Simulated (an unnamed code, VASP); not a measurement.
# La in VASP and in the unnamed code

INCAR

```
SYSTEM = La
ALGO     = Fast           ! electronic algorithm
EDIFF    = 1E-6           ! SCF threshold, eV
ENCUT    = 520            ! plane-wave cutoff, eV
GGA      = PS             ! functional
ISIF     = 2              ! what is computed and relaxed
ISMEAR   = 0              ! smearing method
LASPH    = .True.         ! aspherical terms in the spheres
LCHARG   = .False.        ! write CHGCAR
LREAL    = .False.        ! projectors in reciprocal space
LWAVE    = .False.        ! write WAVECAR
NBANDS   = 30             ! bands
NELM     = 80             ! most SCF steps
PREC     = Accurate       ! precision mode
SIGMA    = 0.15           ! smearing width, eV
```

Contents of KPOINTS:

```
k-points
0
Gamma
  12 12 4
  0 0 0
```

POSCAR

```
La
1.0
    3.8077000000      0.0000000000      0.0000000000
   -1.9038500000      3.2975649300      0.0000000000
    0.0000000000      0.0000000000     12.5540000000
La
4
Direct
    0.0000000000      0.0000000000      0.0000000000
    0.0000000000      0.0000000000      0.5000000000
    0.3333333333      0.6666666667      0.2500000000
    0.6666666667      0.3333333333      0.7500000000
```

Input for the unnamed code:

```yaml
crystal:
  lattice:
    - [3.8077, 0.0, 0.0]
    - [-1.90385, 3.29756493, 0.0]
    - [0.0, 0.0, 12.554]
  atoms:
    - { symbol: La, position: [0.0, 0.0, 0.0] }
    - { symbol: La, position: [0.0, 0.0, 0.5] }
    - { symbol: La, position: [0.3333333333, 0.6666666667, 0.25] }
    - { symbol: La, position: [0.6666666667, 0.3333333333, 0.75] }
basis:
  ecutwfc: 420
kpoints:
  mp_grid: { grid: [12, 12, 4] }
hamiltonian:
  xc: pbesol
scf:
  occupations: { method: gaussian, width: 0.15 }
output:
  forces: true
  stress: true
  eigenvalues: true
```

Alike in both runs: task single point; functional PBEsol; k mesh 12 × 12 × 4; occupations gaussian, width 0.15 eV; no spin polarisation.

|  | VASP | unnamed code |
| --- | --- | --- |
| version | VASP 6.6.1 | unnamed code |
| potentials or method | VASP PAW PBE potentials, release 64 (La) | scalar-relativistic, plane waves, PAW |
| plane-wave cutoff (eV) | 520 | 420 |
| valence electrons in the cell | 44 | 44 |

|  | VASP | unnamed code | unnamed code less VASP |
| --- | --- | --- | --- |
| gap on the k mesh at the Fermi level (eV) | none | none | - |
| pressure (GPa) | -3.1 | -3.3 | -0.13 |
| traceless stress, the component that is largest in VASP (GPa) | -0.64 | -0.65 | -0.010 |

VASP's potentials were made for PBE, not for PBEsol. A gap of «none» marks a metal or a gap that the smearing closes.

Neither program's run includes spin-orbit coupling.

Time and hardware:

|  | VASP | unnamed code |
| --- | --- | --- |
| wall time | not given | 5.2 s |
| run on | 1 core | 4 threads |
| processor | Intel Xeon 6975P-C (Granite Rapids) | Intel Xeon at 2.7 GHz |
| launch command | `mpirun -np 1 vasp_std > vasp.out` | `dft run input.yaml --threads 4 --pin off --max-ram 10240MiB --backend cpu --events-out ev --progress --plain --runs-dir out` |

Each time is that of a single run on a host shared with other jobs, which can slow it. A time includes anything else that the run computed. The unnamed code was a development build. These times show the scale of the cost.
